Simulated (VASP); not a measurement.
# W (Im-3m) in VASP: single point with LDA

Aim: the single point of W with LDA.

All numbers are computed with VASP 6.6.1; they aren't measurements. Logs are shortened: lines on timing, memory, paths and dates and some standing lists are left out, and cuts for length are marked.

## Step 1: The cell of the first run

Symmetry: Im-3m, No. 229, cubic system. Conventional cell: a = 3.136 Å, b = 3.136 Å, c = 3.136 Å, α = 90.00°, β = 90.00°, γ = 90.00°. Within 3.6 Å of W (site symmetry m-3m) lie 14 W at 2.72 to 3.14 Å.

## Step 2: Single point, LDA

The input, INCAR:

```
SYSTEM = W
PREC     = Accurate       ! precision mode
ENCUT    = 500            ! plane-wave cutoff, eV
EDIFF    = 1E-6           ! SCF threshold, eV
ISMEAR   = 0              ! smearing method
SIGMA    = 0.1            ! smearing width, eV
LREAL    = .FALSE.        ! projectors in reciprocal space
LASPH    = .TRUE.         ! aspherical terms in the spheres
NELM     = 120            ! most SCF steps
ALGO     = Normal         ! electronic algorithm
ISIF     = 2              ! what is computed and relaxed
LWAVE    = .FALSE.        ! write WAVECAR
LCHARG   = .FALSE.        ! write CHGCAR
NBANDS   = 13             ! bands
GGA_COMPAT= .FALSE.
```

The input, KPOINTS:

```
regular mesh
0
G
  18 18 18
  0 0 0
```

The input, POSCAR:

```
W
1.0
   -1.5679295924      1.5679295924      1.5679295924
    1.5679295924     -1.5679295924      1.5679295924
    1.5679295924      1.5679295924     -1.5679295924
W
1
Direct
    0.0000000000      0.0000000000      0.0000000000
```

Potentials or basis: VASP PAW LDA potentials, release 64 (W_sv).

The run is started by

```
$ cat potpaw_LDA.64/W_sv/POTCAR > POTCAR
$ mpirun -np 1 vasp_std > vasp.out
```

OUTCAR:

```text
SYSTEM = W
   PREC = Accurate
   ENCUT = 500
   EDIFF = 1E-6
   ISMEAR = 0
   LREAL = .FALSE.
   LASPH = .TRUE.
   NELM = 120
   ISIF = 2

 ion  position               nearest neighbor table
   1  0.000  0.000  0.000-

  LATTYP: Found a body centered cubic cell.
 ALAT       =     3.1358591848

  Lattice vectors:

 A1 = (  -1.5679295924,   1.5679295924,   1.5679295924)
 A2 = (   1.5679295924,  -1.5679295924,   1.5679295924)
 A3 = (   1.5679295924,   1.5679295924,  -1.5679295924)

Analysis of symmetry for initial positions (statically):
=====================================================================
 Subroutine PRICEL returns:
 Original cell was already a primitive cell.

 Routine SETGRP: Setting up the symmetry group for a
 body centered cubic supercell.

 Subroutine GETGRP returns: Found 48 space group operations
 (whereof 48 operations were pure point group operations)
 out of a pool of 48 trial point group operations.

The static configuration has the point symmetry O_h .

Analysis of symmetry for dynamics (positions and initial velocities):
=====================================================================
 Subroutine PRICEL returns:
 Original cell was already a primitive cell.

 Routine SETGRP: Setting up the symmetry group for a
 body centered cubic supercell.

 Subroutine GETGRP returns: Found 48 space group operations
 (whereof 48 operations were pure point group operations)
 out of a pool of 48 trial point group operations.

The dynamic configuration has the point symmetry O_h .

 Subroutine INISYM returns: Found 48 space group operations
 (whereof 48 operations are pure point group operations),
 and found     1 'primitive' translations

----------------------------------------------------------------------------------------

                                     Primitive cell

  volume of cell :      15.4184

  direct lattice vectors                    reciprocal lattice vectors
    -1.567929592  1.567929592  1.567929592     0.000000000  0.318891870  0.318891870
     1.567929592 -1.567929592  1.567929592     0.318891870  0.000000000  0.318891870
     1.567929592  1.567929592 -1.567929592     0.318891870  0.318891870  0.000000000

  length of vectors
     2.715733717  2.715733717  2.715733717     0.450981208  0.450981208  0.450981208

  position of ions in fractional coordinates (direct lattice)
     0.000000000  0.000000000  0.000000000

  ion indices of the primitive-cell ions
   primitive index   ion index
                 1           1

----------------------------------------------------------------------------------------

 KPOINTS: regular mesh

Automatic generation of k-mesh.
 Grid dimensions read from file:
 generate k-points for:   18   18   18

 Generating k-lattice:

  Cartesian coordinates                     Fractional coordinates (reciprocal lattice)
     0.000000000  0.017716215  0.017716215     0.055555556  0.000000000  0.000000000
     0.017716215  0.000000000  0.017716215     0.000000000  0.055555556  0.000000000
     0.017716215  0.017716215  0.000000000     0.000000000  0.000000000  0.055555556

  Length of vectors
     0.025054512  0.025054512  0.025054512

  Shift w.r.t. Gamma in fractional coordinates (k-lattice)
     0.000000000  0.000000000  0.000000000

 Subroutine IBZKPT returns following result:
 ===========================================

 Found    195 irreducible k-points:

 Following reciprocal coordinates:
            Coordinates               Weight
  0.000000  0.000000  0.000000      1.000000
  0.055556  0.000000  0.000000     12.000000
  0.111111  0.000000  0.000000     12.000000
  0.166667  0.000000  0.000000     12.000000
  0.222222  0.000000  0.000000     12.000000
  0.277778  0.000000  0.000000     12.000000
[... 16 lines left out ...]
  0.333333  0.111111  0.000000     48.000000
  0.388889  0.111111  0.000000     48.000000
 [... further k-points ...]
   k-points           NKPTS =    195   k-points in BZ     NKDIM =    195   number of bands    NBANDS=     13
   number of dos      NEDOS =    301   number of ions     NIONS =      1
   total plane-waves  NPLWV =   8000
   dimension x,y,z NGX =    20 NGY =   20 NGZ =   20
   dimension x,y,z NGXF=    40 NGYF=   40 NGZF=   40
   ions per type =               1
   NGX,Y,Z   is equivalent  to a cutoff of  12.24, 12.24, 12.24 a.u.
   NGXF,Y,Z  is equivalent  to a cutoff of  24.49, 24.49, 24.49 a.u.
 SYSTEM =  W
   PREC   = accura    normal or accurate (medium, high low for compatibility)
   ISTART =      0    job   : 0-new  1-cont  2-samecut
   ICHARG =      2    charge: 1-file 2-atom 10-const
   ISPIN  =      1    spin polarized calculation?
   LNONCOLLINEAR =      F non collinear calculations
   LSORBIT =      F    spin-orbit coupling
   LASPH  =      T    aspherical Exc in radial PAW
   ENCUT  =  500.0 eV  36.75 Ry    6.06 a.u.   4.95  4.95  4.95*2*pi/ulx,y,z
   NELM   =    120;   NELMIN=  2; NELMDL= -5     # of ELM steps
   EDIFF  = 0.1E-05   stopping-criterion for ELM
   LREAL  =      F    real-space projection
   EDIFFG = 0.1E-04   stopping-criterion for IOM
   NSW    =      0    number of steps for IOM
   IBRION =     -1    ionic relax: 0-MD 1-quasi-New 2-CG
   NFREE  =      0    steps in history (QN), initial steepest desc. (CG)
   ISIF   =      2    stress and relaxation
   ISYM   =      2    0-nonsym 1-usesym 2-fastsym
   POTIM  = 0.5000    time-step for ionic-motion
   TEBEG  =    0.0;   TEEND  =   0.0 temperature during run
   PSTRESS=    0.0 pullay stress
   NELECT =      14.0000    total number of electrons
   NUPDOWN=      -1.0000    fix difference up-down
   EMIN   =  10.00;   EMAX   =-10.00  energy-range for DOS
   EFERMI =   0.00;   METHOD = LEGACY
   ISMEAR =     0;   SIGMA  =   0.10  broadening in eV -4-tet -1-fermi 0-gaus
   EFERMI_NEDOS =   21; number of points for ismear=-14 and -15
   IALGO  =     38    algorithm
   IMIX   =      4    mixing-type and parameters
     AMIX     =   0.40;   BMIX     =  1.00
     AMIX_MAG =   1.60;   BMIX_MAG =  1.00
  volume/ion in A,a.u.               =      15.42       104.05
  Fermi-wavevector in a.u.,A,eV,Ry     =   1.585274  2.995733 34.192707  2.513093
  Thomas-Fermi vector in A             =   2.684764
   LORBIT       =      0    0 simple, 1 ext, 2 COOP (PROOUT), +10 PAW based schemes
   GGA     = CA    functional components
   LHFCALC =     F    Hartree Fock is set to
   AEXX    =    0.0000 exact exchange contribution
   IVDW    =     0    specifies the selected vdW correction
   LEPSILON=     F    determine dielectric tensor
   LRPA    =     F    only Hartree local field effects (RPA)
 non-spin polarized calculation
 Gauss-broadening in eV      SIGMA  =   0.10
  energy-cutoff  :      500.00
  volume of cell :       15.42
 maximum number of plane-waves:       405
   NGX =  9   NGY =  9   NGZ =  9

 number of electron      14.0000004 magnetization

 Free energy of the ion-electron system (eV)
  ---------------------------------------------------
  ext. energy  EPLUGINS =         0.00000000
  ---------------------------------------------------
  free energy    TOTEN  =       -14.10065644 eV

  energy without entropy =      -14.09690664  energy(sigma->0) =      -14.09878154

 E-fermi :  11.7140     XC(G=0): -13.9861

 val. band max:       11.6920839338   @ k =   0.3889   0.0556   0.0556
 cond. band min:      11.7147444605   @ k =  -0.2778   0.3333   0.2222
 fundamental gap:      0.0226605267
 Fermi energy:        11.7139679781

 k-point     1 :       0.0000    0.0000    0.0000
  band No.  band energies     occupation
      1     -61.9886      2.00000
      2     -25.7521      2.00000
      3     -25.7521      2.00000
      4     -25.7521      2.00000
      5       2.0322      2.00000
      6      10.4176      2.00000
      7      10.4176      2.00000
      8      10.4176      2.00000
      9      13.9795      0.00000
     10      13.9795      0.00000
     11      26.3639      0.00000
     12      26.3639      0.00000
     13      26.3639      0.00000

 k-point     2 :       0.0556    0.0000    0.0000
  band No.  band energies     occupation
      1     -61.9839      2.00000
      2     -25.7993      2.00000
      3     -25.7667      2.00000
      4     -25.7524      2.00000
      5       2.1881      2.00000
      6      10.3226      2.00000
      7      10.3975      2.00000
      8      10.5679      2.00000
      9      13.8248      0.00000
     10      13.9801      0.00000
     11      26.4989      0.00000
     12      26.6266      0.00000
     13      26.7553      0.00000

 k-point     3 :       0.1111    0.0000    0.0000
  band No.  band energies     occupation
      1     -61.9704      2.00000
      2     -25.9336      2.00000
      3     -25.8084      2.00000
      4     -25.7531      2.00000
      5       2.6373      2.00000
      6      10.0604      2.00000
      7      10.3093      2.00000
      8      11.0138      2.00000
      9      13.4958      0.00000
     10      13.9897      0.00000
     11      26.8416      0.00000
     12      27.3907      0.00000
     13      27.7609      0.00000
[... 305 lines left out ...]
 k-point    23 :       0.3333    0.1111    0.0000
  band No.  band energies     occupation
      1     -61.8449      2.00000
      2     -27.0004      2.00000
      3     -26.2077      2.00000
      4     -25.8232      2.00000
      5       5.7860      2.00000
      6       8.3179      2.00000
      7      10.4954      2.00000
      8      13.6908      0.00000
      9      14.9044      0.00000
     10      17.3194      0.00000
     11      24.1166      0.00000
     12      25.3858      0.00000
     13      30.0596      0.00000

 k-point    24 :       0.3889    0.1111    0.0000
  band No.  band energies     occupation
      1     -61.8320      2.00000
      2     -27.0983      2.00000
      3     -26.2560      2.00000
      4     -25.8250      2.00000
      5       5.7518      2.00000
      6       8.1724      2.00000
      7      11.2741      2.00000
      8      13.7769      0.00000
      9      15.1610      0.00000
     10      18.4123      0.00000
     11      23.0618      0.00000
     12      24.5140      0.00000
     13      29.0192      0.00000

 [... further k-points ...]

------------------------ aborting loop because EDIFF is reached ----------------------------------------

  FORCE on cell =-STRESS in cart. coord.  units (eV):
  Direction    XX          YY          ZZ          XY          YZ          ZX
  --------------------------------------------------------------------------------------
  -------------------------------------------------------------------------------------
  Total        0.1881504      0.1881504      0.1881504      0.0000000     -0.0000000      0.0000000
  in kB       19.5513200     19.5513200     19.5513200      0.0000000     -0.0000000      0.0000000
  external PRESSURE =      19.5513200 kB  Pullay stress =       0.0000000 kB

 VOLUME and BASIS-vectors are now :
 -----------------------------------------------------------------------------
  energy-cutoff  :      500.00
  volume of cell :       15.42
      direct lattice vectors                 reciprocal lattice vectors
    -1.567929592  1.567929592  1.567929592     0.000000000  0.318891870  0.318891870
     1.567929592 -1.567929592  1.567929592     0.318891870  0.000000000  0.318891870
     1.567929592  1.567929592 -1.567929592     0.318891870  0.318891870  0.000000000

 POSITION                                       TOTAL-FORCE (eV/Angst)
 -----------------------------------------------------------------------------------
      0.00000      0.00000      0.00000         0.000000     -0.000000     -0.000000
 -----------------------------------------------------------------------------------
    total drift:                                0.000000     -0.000000      0.000000

  FREE ENERGIE OF THE ION-ELECTRON SYSTEM (eV)
  ---------------------------------------------------
  free  energy   TOTEN  =       -14.1006564405 eV

  energy  without entropy=      -14.0969066354  energy(sigma->0) =      -14.09878154
```

It took 21 s on 1 thread of Intel Xeon (Emerald Rapids), shared host; peak memory 0.15 GiB.

What came out:

* Free energy: -14.1007 eV
* Pressure: 2.0 GPa
* Band gap on the k mesh: zero (bands 7 and 8 overlap by 6.66 eV)

Caveat: spin-orbit coupling is left out, which moves the levels of the heavy elements.

The gap in the log of VASP goes by the Fermi energy; the results here count the filled bands.